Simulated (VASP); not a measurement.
# WS4 in VASP: relaxation of the atoms with PBEsol

Aim: the relaxation of the atoms of WS4 with PBEsol.

Everything below comes from runs of VASP 6.6.1. Logs are shortened: lines on timing, memory, paths and dates and some standing lists are left out, and cuts for length are marked.

**1. The cell of the first run**

The cell holds a slab with vacuum, 5 atoms: a = 3.148 Å, b = 3.148 Å, c = 24.608 Å, α = 90.00°, β = 90.00°, γ = 120.00°.

**2. Relaxation of the atoms, PBEsol**

The input, INCAR:

```
PREC = Accurate
ENCUT = 520
EDIFF = 1E-7
ISMEAR = 0
SIGMA = 0.05
LREAL = F
LASPH = T
NELM = 100
ALGO = Normal
ISIF = 2
LWAVE = F
LCHARG = F
LDIPOL = T
IDIPOL = 3
DIPOL = 0.5 0.5 0.500
GGA = PS
IBRION = 2
NSW = 80
EDIFFG = -0.02
```

The input, KPOINTS:

```
regular mesh
0
Gamma
  9 9 1
```

The input, POSCAR:

```
WS4
1.0
    3.1476068040      0.0000000000      0.0000000000
   -1.5738034020      2.7259074534      0.0000000000
    0.0000000000      0.0000000000     24.6075295395
S W
4 1
Direct
    0.6666666667      0.3333333333      0.3047847606
    0.3333333333      0.6666666667      0.4363324949
    0.3333333333      0.6666666667      0.5636675051
    0.0000000000      0.0000000000      0.6952152394
    0.6666666667      0.3333333333      0.5000072975
```

Potentials or basis: VASP PAW PBE potentials, release 64 (S, W_sv).

Launch:

```sh
$ cat potpaw_PBE.64/S/POTCAR potpaw_PBE.64/W_sv/POTCAR > POTCAR
$ mpirun -np 1 vasp_std > vasp.out
```

OUTCAR:

```text
PREC = Accurate
   ENCUT = 520
   EDIFF = 1E-7
   ISMEAR = 0
   LREAL = F
   LASPH = T
   NELM = 100
   ISIF = 2
   GGA = PS
   IBRION = 2
   NSW = 80
   EDIFFG = -0.02

 ion  position               nearest neighbor table
   1  0.667  0.333  0.305-
   2  0.333  0.667  0.436-   5 2.40   5 2.40   5 2.40
   3  0.333  0.667  0.564-   5 2.40   5 2.40   5 2.40
   4  0.000  0.000  0.695-
   5  0.667  0.333  0.500-   3 2.40   3 2.40   3 2.40   2 2.40   2 2.40   2 2.40

  LATTYP: Found a hexagonal cell.
 ALAT       =     3.1476068040
 C/A-ratio  =     7.8178537129

  Lattice vectors:

 A1 = (   3.1476068040,   0.0000000000,   0.0000000000)
 A2 = (  -1.5738034020,   2.7259074534,   0.0000000000)
 A3 = (   0.0000000000,   0.0000000000,  24.6075295395)

Analysis of symmetry for initial positions (statically):
=====================================================================
 Subroutine PRICEL returns:
 Original cell was already a primitive cell.

 Routine SETGRP: Setting up the symmetry group for a
 hexagonal supercell.

 Subroutine GETGRP returns: Found  6 space group operations
 (whereof  6 operations were pure point group operations)
 out of a pool of 24 trial point group operations.

The static configuration has the point symmetry C_3v.

Analysis of symmetry for dynamics (positions and initial velocities):
=====================================================================
 Subroutine PRICEL returns:
 Original cell was already a primitive cell.

 Routine SETGRP: Setting up the symmetry group for a
 hexagonal supercell.

 Subroutine GETGRP returns: Found  6 space group operations
 (whereof  6 operations were pure point group operations)
 out of a pool of 24 trial point group operations.

The dynamic configuration has the point symmetry C_3v.

 Subroutine INISYM returns: Found  6 space group operations
 (whereof  6 operations are pure point group operations),
 and found     1 'primitive' translations

----------------------------------------------------------------------------------------

                                     Primitive cell

  volume of cell :     211.1347

  direct lattice vectors                    reciprocal lattice vectors
     3.147606804  0.000000000  0.000000000     0.317701690  0.183425156  0.000000000
    -1.573803402  2.725907453  0.000000000     0.000000000  0.366850312  0.000000000
     0.000000000  0.000000000 24.607529539     0.000000000  0.000000000  0.040637968

  length of vectors
     3.147606804  3.147606804 24.607529539     0.366850312  0.366850312  0.040637968

  position of ions in fractional coordinates (direct lattice)
     0.666666667  0.333333333  0.304784761
     0.333333333  0.666666667  0.436332495
     0.333333333  0.666666667  0.563667505
     0.000000000  0.000000000  0.695215239
     0.666666667  0.333333333  0.500007297

  ion indices of the primitive-cell ions
   primitive index   ion index
                 1           1
                 2           2
                 3           3
                 4           4
                 5           5

----------------------------------------------------------------------------------------

 KPOINTS: regular mesh

Automatic generation of k-mesh.
 Grid dimensions read from file:
 generate k-points for:    9    9    1

 Generating k-lattice:

  Cartesian coordinates                     Fractional coordinates (reciprocal lattice)
     0.035300188  0.020380573  0.000000000     0.111111111  0.000000000  0.000000000
     0.000000000  0.040761146  0.000000000     0.000000000  0.111111111  0.000000000
     0.000000000  0.000000000  0.040637968     0.000000000  0.000000000  1.000000000

  Length of vectors
     0.040761146  0.040761146  0.040637968

  Shift w.r.t. Gamma in fractional coordinates (k-lattice)
     0.000000000  0.000000000  0.000000000

 Subroutine IBZKPT returns following result:
 ===========================================

 Found     12 irreducible k-points:

 Following reciprocal coordinates:
            Coordinates               Weight
  0.000000  0.000000  0.000000      1.000000
  0.111111  0.000000  0.000000      6.000000
  0.222222  0.000000  0.000000      6.000000
  0.333333 -0.000000  0.000000      6.000000
  0.444444  0.000000  0.000000      6.000000
  0.111111  0.111111  0.000000      6.000000
  0.222222  0.111111  0.000000     12.000000
  0.333333  0.111111  0.000000     12.000000
  0.444444  0.111111  0.000000      6.000000
  0.222222  0.222222  0.000000      6.000000
  0.333333  0.222222  0.000000     12.000000
  0.333333  0.333333  0.000000      2.000000
   k-points           NKPTS =     12   k-points in BZ     NKDIM =     12   number of bands    NBANDS=     23
   number of dos      NEDOS =    301   number of ions     NIONS =      5
   total plane-waves  NPLWV = 110592
   dimension x,y,z NGX =    24 NGY =   24 NGZ =  192
   dimension x,y,z NGXF=    48 NGYF=   48 NGZF=  384
   ions per type =               4   1
   NGX,Y,Z   is equivalent  to a cutoff of  12.68, 12.68, 12.97 a.u.
   NGXF,Y,Z  is equivalent  to a cutoff of  25.35, 25.35, 25.94 a.u.
 SYSTEM =  unknown system
   PREC   = accura    normal or accurate (medium, high low for compatibility)
   ISTART =      0    job   : 0-new  1-cont  2-samecut
   ICHARG =      2    charge: 1-file 2-atom 10-const
   ISPIN  =      1    spin polarized calculation?
   LNONCOLLINEAR =      F non collinear calculations
   LSORBIT =      F    spin-orbit coupling
   LASPH  =      T    aspherical Exc in radial PAW
   ENCUT  =  520.0 eV  38.22 Ry    6.18 a.u.   5.85  5.85 45.75*2*pi/ulx,y,z
   NELM   =    100;   NELMIN=  2; NELMDL= -5     # of ELM steps
   EDIFF  = 0.1E-06   stopping-criterion for ELM
   LREAL  =      F    real-space projection
   EDIFFG = -.2E-01   stopping-criterion for IOM
   NSW    =     80    number of steps for IOM
   IBRION =      2    ionic relax: 0-MD 1-quasi-New 2-CG
   NFREE  =      1    steps in history (QN), initial steepest desc. (CG)
   ISIF   =      2    stress and relaxation
   ISYM   =      2    0-nonsym 1-usesym 2-fastsym
   POTIM  = 0.5000    time-step for ionic-motion
   TEBEG  =    0.0;   TEEND  =   0.0 temperature during run
   PSTRESS=    0.0 pullay stress
   NELECT =      38.0000    total number of electrons
   NUPDOWN=      -1.0000    fix difference up-down
   EMIN   =  10.00;   EMAX   =-10.00  energy-range for DOS
   EFERMI =   0.00;   METHOD = LEGACY
   ISMEAR =     0;   SIGMA  =   0.05  broadening in eV -4-tet -1-fermi 0-gaus
   EFERMI_NEDOS =   21; number of points for ismear=-14 and -15
   IALGO  =     38    algorithm
   IMIX   =      4    mixing-type and parameters
     AMIX     =   0.40;   BMIX     =  1.00
     AMIX_MAG =   1.60;   BMIX_MAG =  1.00
  volume/ion in A,a.u.               =      42.23       284.96
  Fermi-wavevector in a.u.,A,eV,Ry     =   0.924307  1.746687 11.624044  0.854343
  Thomas-Fermi vector in A             =   2.050038
   LORBIT       =      0    0 simple, 1 ext, 2 COOP (PROOUT), +10 PAW based schemes
   GGA     = PS    functional components
   LHFCALC =     F    Hartree Fock is set to
   AEXX    =    0.0000 exact exchange contribution
   IVDW    =     0    specifies the selected vdW correction
   LEPSILON=     F    determine dielectric tensor
   LRPA    =     F    only Hartree local field effects (RPA)
 conjugate gradient relaxation of ions
 non-spin polarized calculation
 Gauss-broadening in eV      SIGMA  =   0.05
  energy-cutoff  :      520.00
  volume of cell :      211.13
 maximum number of plane-waves:      5720
 NGX is ok and might be reduce to    24
   NGX = 11   NGY = 11   NGZ = 91

--------------------------------------- Ionic step        1  -------------------------------------------

 number of electron      37.9999995 magnetization

 Free energy of the ion-electron system (eV)
  ---------------------------------------------------
  ext. energy  EPLUGINS =         0.00000000
  ---------------------------------------------------
  free energy    TOTEN  =       -29.97979979 eV

  energy without entropy =      -29.96045538  energy(sigma->0) =      -29.97012758

------------------------ aborting loop because EDIFF is reached ----------------------------------------

  FORCE on cell =-STRESS in cart. coord.  units (eV):
  Direction    XX          YY          ZZ          XY          YZ          ZX
  --------------------------------------------------------------------------------------
  -------------------------------------------------------------------------------------
  Total       -6.8306888     -6.8306888     -0.4740238      0.0000000      0.0000000      0.0000000
  in kB      -51.8340909    -51.8340909     -3.5970889      0.0000000      0.0000000      0.0000000
  external PRESSURE =     -35.7550902 kB  Pullay stress =       0.0000000 kB
[... 98 lines left out ...]
  FREE ENERGIE OF THE ION-ELECTRON SYSTEM (eV)
  ---------------------------------------------------
  free  energy   TOTEN  =       -29.9806444511 eV

  energy  without entropy=      -29.9613709607  energy(sigma->0) =      -29.97100771

 dipolmoment           0.000000      0.000000      0.014371 electrons x Angstroem

 vacuum level on the upper side and lower side of the slab       (xc-potential included)        -0.238        -0.035

[... ionic steps 4 to 30 ...]

--------------------------------------- Ionic step       31  -------------------------------------------

 number of electron      37.9999995 magnetization

------------------------ aborting loop because EDIFF is reached ----------------------------------------

  FORCE on cell =-STRESS in cart. coord.  units (eV):
  Direction    XX          YY          ZZ          XY          YZ          ZX
  --------------------------------------------------------------------------------------
  -------------------------------------------------------------------------------------
  Total       -6.3719624     -6.3719624      0.0846558      0.0000000      0.0000000      0.0000000
  in kB      -48.3530853    -48.3530853      0.6424030      0.0000000      0.0000000      0.0000000
  external PRESSURE =     -32.0212559 kB  Pullay stress =       0.0000000 kB
[... 63 lines left out ...]
  energy  without entropy=      -30.0118777920  energy(sigma->0) =      -30.01734547

--------------------------------------- Ionic step       33  -------------------------------------------

 number of electron      37.9999995 magnetization

 dipolmoment           0.000000      0.000000     -0.012213 electrons x Angstroem

 Free energy of the ion-electron system (eV)
  ---------------------------------------------------
  ext. energy  EPLUGINS =         0.00000000
  ---------------------------------------------------
  free energy    TOTEN  =       -30.02283981 eV

  energy without entropy =      -30.01187837  energy(sigma->0) =      -30.01735909

 E-fermi :  -1.4619     XC(G=0):  -5.3250

 val. band max:       -1.4658795105   @ k =   0.3333   0.2222   0.0000
 cond. band min:      -1.4567111794   @ k =   0.4444   0.1111   0.0000
 fundamental gap:      0.0091683311
 Fermi energy:        -1.4618890825

 k-point     1 :       0.0000    0.0000    0.0000
  band No.  band energies     occupation
      1     -75.5656      2.00000
      2     -39.8570      2.00000
      3     -39.6436      2.00000
      4     -39.6436      2.00000
      5     -16.5890      2.00000
      6     -15.0043      2.00000
[... 301 lines left out ...]
     22       0.2718      0.00000
     23       1.9989      0.00000

------------------------ aborting loop because EDIFF is reached ----------------------------------------

 vacuum level on the upper side and lower side of the slab       (xc-potential included)        -0.135         0.117

  FORCE on cell =-STRESS in cart. coord.  units (eV):
  Direction    XX          YY          ZZ          XY          YZ          ZX
  --------------------------------------------------------------------------------------
  -------------------------------------------------------------------------------------
  Total       -6.4045786     -6.4045786     -0.0065498      0.0000000      0.0000000      0.0000000
  in kB      -48.6005903    -48.6005903     -0.0497028      0.0000000      0.0000000      0.0000000
  external PRESSURE =     -32.4169611 kB  Pullay stress =       0.0000000 kB

 VOLUME and BASIS-vectors are now :
 -----------------------------------------------------------------------------
  energy-cutoff  :      520.00
  volume of cell :      211.13
      direct lattice vectors                 reciprocal lattice vectors
     3.147606804  0.000000000  0.000000000     0.317701690  0.183425156  0.000000000
    -1.573803402  2.725907453  0.000000000     0.000000000  0.366850312  0.000000000
     0.000000000  0.000000000 24.607529539     0.000000000  0.000000000  0.040637968
[... 11 lines left out ...]
  FREE ENERGIE OF THE ION-ELECTRON SYSTEM (eV)
  ---------------------------------------------------
  free  energy   TOTEN  =       -30.0228398063 eV

  energy  without entropy=      -30.0118783688  energy(sigma->0) =      -30.01735909

 reached required accuracy - stopping structural energy minimisation

 vacuum level on the upper side and lower side of the slab         5.394         5.652
```

It took 36 min on 1 thread of AMD EPYC 7R43 (Zen 3), shared host; peak memory 0.32 GiB.

What came out:

* Free energy: -30.0228 eV
* Energy gained by relaxing: 8.6 meV/atom
* Ionic steps: 33
* Largest force after relaxing: 0.005 eV/Å
* Band gap on the k mesh: zero (bands 19 and 20 overlap by 2.11 eV)

Forces on the atoms (eV/Å):
```
S    0.000  0.000 -0.003
S    0.000  0.000 -0.002
S    0.000  0.000 -0.002
S    0.000  0.000  0.005
W    0.000  0.000  0.002
```

Step by step:
| step | energy change (eV) | largest force (eV/Å) | pressure (GPa) |
| --- | --- | --- | --- |
| 1 | 0.0000 | 0.0683 | -3.58 |
| 2 | -0.0004 | 0.0684 | -3.61 |
| 3 | -0.0008 | 0.1152 | -3.72 |
| 4 | -0.0010 | 0.1132 | -3.73 |
| 5 | -0.0014 | 0.1079 | -3.74 |
| 6 | -0.0021 | 0.1053 | -3.76 |
| 7 | -0.0030 | 0.1930 | -3.80 |
| 8 | -0.0034 | 0.3656 | -3.89 |
| 9 | -0.0036 | 0.3672 | -3.89 |
| 10 | -0.0040 | 0.3719 | -3.89 |
| 11 | -0.0049 | 0.3820 | -3.89 |
| 12 | -0.0065 | 0.4011 | -3.90 |
| 13 | -0.0097 | 0.4385 | -3.91 |
| 14 | -0.0157 | 0.5078 | -3.93 |
| 15 | -0.0254 | 0.6200 | -3.92 |
| 16 | -0.0380 | 0.2195 | -3.60 |
| 17 | -0.0390 | 0.2478 | -3.48 |
| 18 | -0.0414 | 0.0961 | -3.26 |
| 19 | -0.0415 | 0.0604 | -3.21 |
| 20 | -0.0416 | 0.0261 | -3.24 |
| 21 | -0.0416 | 0.0277 | -3.24 |
| 22 | -0.0416 | 0.0272 | -3.26 |
| 23 | -0.0417 | 0.0408 | -3.30 |
| 24 | -0.0418 | 0.0400 | -3.30 |
| 25 | -0.0419 | 0.0370 | -3.29 |
| 26 | -0.0422 | 0.0313 | -3.28 |
| 27 | -0.0426 | 0.0222 | -3.25 |
| 28 | -0.0428 | 0.0864 | -3.18 |
| 29 | -0.0428 | 0.0718 | -3.20 |
| 30 | -0.0429 | 0.0589 | -3.20 |
| 31 | -0.0430 | 0.0366 | -3.20 |
| 32 | -0.0430 | 0.0260 | -3.21 |
| 33 | -0.0430 | 0.0048 | -3.24 |

Final structure:
```
S W
1.0
     3.14761    0.00000    0.00000
    -1.57380    2.72591    0.00000
     0.00000    0.00000   24.60753
S W
4 1
Direct
  0.66667 0.33333 0.31596
  0.33333 0.66667 0.44036
  0.33333 0.66667 0.56782
  0.00000 0.00000 0.67132
  0.66667 0.33333 0.50455
```

Caveat: the PAW data sets were made with another functional, which shifts forces and pressure a little; spin-orbit coupling is left out, which moves the levels of the heavy elements.
